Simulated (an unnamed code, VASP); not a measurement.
**MgO: VASP beside the unnamed code**

```
CELL_PARAMETERS angstrom
0.00000 2.13515 2.13515
2.13515 0.00000 2.13515
2.13515 2.13515 0.00000
ATOMIC_POSITIONS crystal
Mg 0.00000 0.00000 0.00000
O 0.50000 0.50000 0.50000
```

Alike in both runs: task single point; functional PBE; k mesh 14 × 14 × 14; occupations gaussian, width 0.05 eV; no spin polarisation.

|  | VASP | unnamed code |
| --- | --- | --- |
| version | VASP 6.6.1 | unnamed code |
| potentials or method | VASP PAW PBE potentials, release 64 (Mg, O) | scalar-relativistic, plane waves, PAW |
| plane-wave cutoff (eV) | 600 | 420 |
| valence electrons in the cell | 8 | 16 |

|  | VASP | unnamed code | unnamed code less VASP |
| --- | --- | --- | --- |
| pressure (GPa) | -2.7 | -1.7 | +0.98 |

VASP's potentials hold 8 valence electrons a cell and the unnamed code's 16, so a difference there can come from the potentials and not from the codes.

How long it took:

- unnamed code: 7.2 s of wall time on 4 threads of an Intel Xeon at 2.7 GHz, started by `dft run input.yaml --threads 4 --pin off --max-ram 9216MiB --backend cpu --events-out ev --progress --plain --runs-dir out`.

Each time is that of a single run on a shared host, so it is rough. A time includes anything else that the run computed. The unnamed code was a development build.
